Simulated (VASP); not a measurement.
# Co (C2/m) in VASP: single point with PBE

Aim: the single point of Co with PBE.

Everything below comes from runs of VASP 6.6.1. Logs are shortened: lines on timing, memory, paths and dates and some standing lists are left out, and cuts for length are marked.

## (1) The cell of the first run

The typed cell holds 4 atoms: a = 2.454 Å, b = 2.454 Å, c = 8.051 Å, α = 98.75°, β = 98.75°, γ = 59.98°.

## (2) Single point, PBE

INCAR

```
SYSTEM = Co
PREC = Accurate
ENCUT = 520
EDIFF = 1E-7
ISMEAR = 0
SIGMA = 0.1
LREAL = .FALSE.
LASPH = .TRUE.
NELM = 100
ALGO = Normal
ISIF = 2
LWAVE = .FALSE.
LCHARG = .FALSE.
GGA = PE
NBANDS = 26
```

KPOINTS

```
Automatic mesh
0
G
  6 6 4
  0 0 0
```

POSCAR

```
Co
1.0
    2.1248718602     -1.2265718824     -0.0358487079
    2.1248718602      1.2265718824     -0.0358487079
   -1.2796610702      0.0000000000      7.9481841085
Co
4
Direct
   -0.1247532557     -0.1247532557      0.1247563973
    1.1247532557      1.1247532557      0.8752436027
    0.7082089347      0.7082089347      0.6255225273
    0.2917910653      0.2917910653      0.3744774727
```

Potentials or basis: VASP PAW PBE potentials, release 64 (Co).

Launch:

```
$ cat potpaw_PBE.64/Co/POTCAR > POTCAR
$ mpirun -np 1 vasp_std > vasp.out
```

OUTCAR:

```text
SYSTEM = Co
   PREC = Accurate
   ENCUT = 520
   EDIFF = 1E-7
   ISMEAR = 0
   LREAL = .FALSE.
   LASPH = .TRUE.
   NELM = 100
   ISIF = 2
   GGA = PE

 ion  position               nearest neighbor table
   1  0.875  0.875  0.125-   2 2.43   2 2.43   2 2.43   4 2.43   4 2.43   4 2.43
   2  0.125  0.125  0.875-   1 2.43   1 2.43   1 2.43   3 2.43   3 2.43   3 2.43
   3  0.708  0.708  0.626-   2 2.43   2 2.43   2 2.43   4 2.44   4 2.44   4 2.44
   4  0.292  0.292  0.374-   1 2.43   1 2.43   1 2.43   3 2.44   3 2.44   3 2.44

  LATTYP: Found a base centered monoclinic cell.
 ALAT       =     4.2503484808
 B/A-ratio  =     0.5771629728
 C/A-ratio  =     1.8940889430
 COS(beta)  =    -0.1755849979

  Lattice vectors:

 A1 = (   2.1248718602,  -1.2265718824,  -0.0358487079)
 A2 = (   2.1248718602,   1.2265718824,  -0.0358487079)
 A3 = (  -1.2796610702,   0.0000000000,   7.9481841085)

Analysis of symmetry for initial positions (statically):
=====================================================================
 Subroutine PRICEL returns:
 Original cell was already a primitive cell.

 Routine SETGRP: Setting up the symmetry group for a
 base centered monoclinic supercell.

 Subroutine GETGRP returns: Found  4 space group operations
 (whereof  4 operations were pure point group operations)
 out of a pool of  4 trial point group operations.

The static configuration has the point symmetry C_2h.

Analysis of symmetry for dynamics (positions and initial velocities):
=====================================================================
 Subroutine PRICEL returns:
 Original cell was already a primitive cell.

 Routine SETGRP: Setting up the symmetry group for a
 base centered monoclinic supercell.

 Subroutine GETGRP returns: Found  4 space group operations
 (whereof  4 operations were pure point group operations)
 out of a pool of  4 trial point group operations.

The dynamic configuration has the point symmetry C_2h.

 Subroutine INISYM returns: Found  4 space group operations
 (whereof  4 operations are pure point group operations),
 and found     1 'primitive' translations

----------------------------------------------------------------------------------------

                                     Primitive cell

  volume of cell :      41.3183

  direct lattice vectors                    reciprocal lattice vectors
     2.124871860 -1.226571882 -0.035848708     0.235949201 -0.407640194  0.037987923
     2.124871860  1.226571882 -0.035848708     0.235949201  0.407640194  0.037987923
    -1.279661070  0.000000000  7.948184108     0.002128404  0.000000000  0.126157575

  length of vectors
     2.453740845  2.453740845  8.050538061     0.472531095  0.472531095  0.126175528

  position of ions in fractional coordinates (direct lattice)
     0.875246744  0.875246744  0.124756397
     0.124753256  0.124753256  0.875243603
     0.708208935  0.708208935  0.625522527
     0.291791065  0.291791065  0.374477473

  ion indices of the primitive-cell ions
   primitive index   ion index
                 1           1
                 2           2
                 3           3
                 4           4

----------------------------------------------------------------------------------------

 KPOINTS: Automatic mesh

Automatic generation of k-mesh.
 Grid dimensions read from file:
 generate k-points for:    6    6    4

 Generating k-lattice:

  Cartesian coordinates                     Fractional coordinates (reciprocal lattice)
     0.039324867 -0.067940032  0.006331321     0.166666667  0.000000000 -0.000000000
     0.039324867  0.067940032  0.006331321     0.000000000  0.166666667 -0.000000000
     0.000532101  0.000000000  0.031539394     0.000000000  0.000000000  0.250000000

  Length of vectors
     0.078755182  0.078755182  0.031543882

  Shift w.r.t. Gamma in fractional coordinates (k-lattice)
     0.000000000  0.000000000  0.000000000

 Subroutine IBZKPT returns following result:
 ===========================================

 Found     47 irreducible k-points:

 Following reciprocal coordinates:
            Coordinates               Weight
  0.000000  0.000000  0.000000      1.000000
  0.166667 -0.000000  0.000000      4.000000
  0.333333  0.000000 -0.000000      4.000000
  0.500000 -0.000000 -0.000000      2.000000
  0.166667  0.166667  0.000000      2.000000
  0.333333  0.166667  0.000000      4.000000
[... 16 lines left out ...]
 -0.333333  0.166667  0.250000      4.000000
 -0.166667  0.166667  0.250000      4.000000
 [... further k-points ...]
   k-points           NKPTS =     47   k-points in BZ     NKDIM =     47   number of bands    NBANDS=     26
   number of dos      NEDOS =    301   number of ions     NIONS =      4
   total plane-waves  NPLWV =  19440
   dimension x,y,z NGX =    18 NGY =   18 NGZ =   60
   dimension x,y,z NGXF=    36 NGYF=   36 NGZF=  120
   ions per type =               4
   NGX,Y,Z   is equivalent  to a cutoff of  12.20, 12.20, 12.39 a.u.
   NGXF,Y,Z  is equivalent  to a cutoff of  24.39, 24.39, 24.78 a.u.
 SYSTEM =  Co
   PREC   = accura    normal or accurate (medium, high low for compatibility)
   ISTART =      0    job   : 0-new  1-cont  2-samecut
   ICHARG =      2    charge: 1-file 2-atom 10-const
   ISPIN  =      1    spin polarized calculation?
   LNONCOLLINEAR =      F non collinear calculations
   LSORBIT =      F    spin-orbit coupling
   LASPH  =      T    aspherical Exc in radial PAW
   ENCUT  =  520.0 eV  38.22 Ry    6.18 a.u.   4.56  4.56 14.97*2*pi/ulx,y,z
   NELM   =    100;   NELMIN=  2; NELMDL= -5     # of ELM steps
   EDIFF  = 0.1E-06   stopping-criterion for ELM
   LREAL  =      F    real-space projection
   EDIFFG = 0.1E-05   stopping-criterion for IOM
   NSW    =      0    number of steps for IOM
   IBRION =     -1    ionic relax: 0-MD 1-quasi-New 2-CG
   NFREE  =      0    steps in history (QN), initial steepest desc. (CG)
   ISIF   =      2    stress and relaxation
   ISYM   =      2    0-nonsym 1-usesym 2-fastsym
   POTIM  = 0.5000    time-step for ionic-motion
   TEBEG  =    0.0;   TEEND  =   0.0 temperature during run
   PSTRESS=    0.0 pullay stress
   NELECT =      36.0000    total number of electrons
   NUPDOWN=      -1.0000    fix difference up-down
   EMIN   =  10.00;   EMAX   =-10.00  energy-range for DOS
   EFERMI =   0.00;   METHOD = LEGACY
   ISMEAR =     0;   SIGMA  =   0.10  broadening in eV -4-tet -1-fermi 0-gaus
   EFERMI_NEDOS =   21; number of points for ismear=-14 and -15
   IALGO  =     38    algorithm
   IMIX   =      4    mixing-type and parameters
     AMIX     =   0.40;   BMIX     =  1.00
     AMIX_MAG =   1.60;   BMIX_MAG =  1.00
  volume/ion in A,a.u.               =      10.33        69.71
  Fermi-wavevector in a.u.,A,eV,Ry     =   1.563609  2.954793 33.264523  2.444873
  Thomas-Fermi vector in A             =   2.666355
   LORBIT       =      0    0 simple, 1 ext, 2 COOP (PROOUT), +10 PAW based schemes
   GGA     = PE    functional components
   LHFCALC =     F    Hartree Fock is set to
   AEXX    =    0.0000 exact exchange contribution
   IVDW    =     0    specifies the selected vdW correction
   LEPSILON=     F    determine dielectric tensor
   LRPA    =     F    only Hartree local field effects (RPA)
 non-spin polarized calculation
 Gauss-broadening in eV      SIGMA  =   0.10
  energy-cutoff  :      520.00
  volume of cell :       41.32
 maximum number of plane-waves:      1133
   NGX =  9   NGY =  9   NGZ = 29

 number of electron      36.0000009 magnetization

 Free energy of the ion-electron system (eV)
  ---------------------------------------------------
  ext. energy  EPLUGINS =         0.00000000
  ---------------------------------------------------
  free energy    TOTEN  =       -27.27178053 eV

  energy without entropy =      -27.22104184  energy(sigma->0) =      -27.24641118

 E-fermi :  10.8322     XC(G=0): -13.7136

 val. band max:       10.8292267563   @ k =   0.3333   0.3333   0.5000
 cond. band min:      10.8351714466   @ k =   0.0000   0.0000   0.0000
 fundamental gap:      0.0059446903
 Fermi energy:        10.8322209372

 k-point     1 :       0.0000    0.0000    0.0000
  band No.  band energies     occupation
      1       1.7603      2.00000
      2       4.1141      2.00000
      3       4.1205      2.00000
      4       6.0149      2.00000
      5       8.5058      2.00000
      6       8.5190      2.00000
[... 18 lines left out ...]
     25      18.2046      0.00000
     26      26.7500      0.00000

 k-point     2 :       0.1667   -0.0000    0.0000
  band No.  band energies     occupation
      1       2.7529      2.00000
      2       4.7296      2.00000
      3       5.1132      2.00000
      4       6.6070      2.00000
      5       8.0036      2.00000
      6       8.1812      2.00000
[... 18 lines left out ...]
     25      18.4035      0.00000
     26      26.7190      0.00000

 k-point     3 :       0.3333    0.0000   -0.0000
  band No.  band energies     occupation
      1       5.1552      2.00000
      2       5.9463      2.00000
      3       6.1665      2.00000
      4       7.0564      2.00000
      5       7.3232      2.00000
      6       7.4134      2.00000
[... 18 lines left out ...]
     25      18.9158      0.00000
     26      21.5705      0.00000

 k-point     4 :       0.5000   -0.0000   -0.0000
  band No.  band energies     occupation
      1       6.0683      2.00000
      2       6.0824      2.00000
      3       6.6509      2.00000
      4       6.6662      2.00000
      5       7.0417      2.00000
      6       7.1551      2.00000
[... 18 lines left out ...]
     25      18.3266      0.00000
     26      19.6547      0.00000
[... 496 lines left out ...]
      1       6.4235      2.00000
      2       6.5983      2.00000
      3       6.7424      2.00000
      4       7.0407      2.00000
      5       7.2498      2.00000
      6       7.5381      2.00000
[... 18 lines left out ...]
     25      18.8612      0.00000
     26      20.4033      0.00000

 k-point    23 :      -0.3333    0.1667    0.2500
  band No.  band energies     occupation
      1       6.4241      2.00000
      2       6.5897      2.00000
      3       6.7801      2.00000
      4       6.9881      2.00000
      5       7.1918      2.00000
      6       7.7225      2.00000
[... 18 lines left out ...]
     25      19.0547      0.00000
     26      20.4071      0.00000

 k-point    24 :      -0.1667    0.1667    0.2500
  band No.  band energies     occupation
      1       4.6093      2.00000
      2       5.4465      2.00000
      3       6.6448      2.00000
      4       7.2982      2.00000
      5       7.4997      2.00000
      6       7.7097      2.00000
[... 18 lines left out ...]
     25      20.3728      0.00000
     26      24.5230      0.00000

 [... further k-points ...]

------------------------ aborting loop because EDIFF is reached ----------------------------------------

  FORCE on cell =-STRESS in cart. coord.  units (eV):
  Direction    XX          YY          ZZ          XY          YZ          ZX
  --------------------------------------------------------------------------------------
  -------------------------------------------------------------------------------------
  Total       -0.1480384     -0.1519751     -0.2187160      0.0000000      0.0000000     -0.0033217
  in kB       -5.7404040     -5.8930550     -8.4810339      0.0000000      0.0000000     -0.1288056
  external PRESSURE =      -6.7048310 kB  Pullay stress =       0.0000000 kB

 VOLUME and BASIS-vectors are now :
 -----------------------------------------------------------------------------
  energy-cutoff  :      520.00
  volume of cell :       41.32
      direct lattice vectors                 reciprocal lattice vectors
     2.124871860 -1.226571882 -0.035848708     0.235949201 -0.407640194  0.037987923
     2.124871860  1.226571882 -0.035848708     0.235949201  0.407640194  0.037987923
    -1.279661070  0.000000000  7.948184108     0.002128404  0.000000000  0.126157575

 POSITION                                       TOTAL-FORCE (eV/Angst)
 -----------------------------------------------------------------------------------
      3.55993      0.00000      0.92883        -0.000037      0.000000      0.005783
     -0.58985      0.00000      6.94765         0.000037      0.000000     -0.005783
      2.20925      0.00000      4.92099         0.001214      0.000000      0.005677
      0.76083      0.00000      2.95550        -0.001214      0.000000     -0.005677
 -----------------------------------------------------------------------------------
    total drift:                                0.000000      0.000000      0.000000

  FREE ENERGIE OF THE ION-ELECTRON SYSTEM (eV)
  ---------------------------------------------------
  free  energy   TOTEN  =       -27.2717805296 eV

  energy  without entropy=      -27.2210418352  energy(sigma->0) =      -27.24641118
```

Wall time 48 s (1 thread of Intel Xeon Platinum 8488C (Sapphire Rapids), shared host); peak memory 0.17 GiB.

What came out:

```yaml
Free_energy: -27.2718 eV
Pressure: -0.7 GPa
Largest_force: 0.006 eV/Å
Band_gap_on_the_k_mesh: zero (band 18 reaches 11.27 eV, above the bottom of band 19 at 10.20 eV)
```

Forces in eV/Å, atoms in the order of the input:
```
Co   0.000  0.000  0.006
Co   0.000  0.000 -0.006
Co   0.001  0.000  0.006
Co  -0.001  0.000 -0.006
```

Levels at points of the mesh, in eV from the Fermi level:
```tsv
k point	band 15	band 16	band 17	band 18	band 19	band 20	band 21	band 22	band 23	band 24
(0.00, 0.00, 0.00)	-1.66	-0.78	-0.77	-0.32	-0.32	-0.29	-0.29	0.00	0.27	0.27
(0.50, 0.00, 0.00)	0.06	0.21	0.37	0.40	0.48	0.52	1.02	1.80	3.11	3.79
(0.50, 0.50, 0.00)	-0.45	0.35	0.36	0.44	0.46	0.56	1.45	2.60	2.78	3.69
(0.00, 0.00, 0.50)	-1.52	-1.50	-0.87	-0.86	-0.53	-0.53	0.02	0.02	0.18	0.18
(0.50, 0.00, 0.50)	-0.45	0.35	0.36	0.44	0.46	0.56	1.45	2.61	2.77	3.70
(0.50, 0.50, 0.50)	0.05	0.22	0.37	0.40	0.48	0.52	1.01	1.81	3.10	3.78
```

Caveat: the k points lie up to 0.49 Å⁻¹ apart; the run has no spin polarisation. Spin polarisation is off, so any magnetic state and its effect on volume and gap are missing.
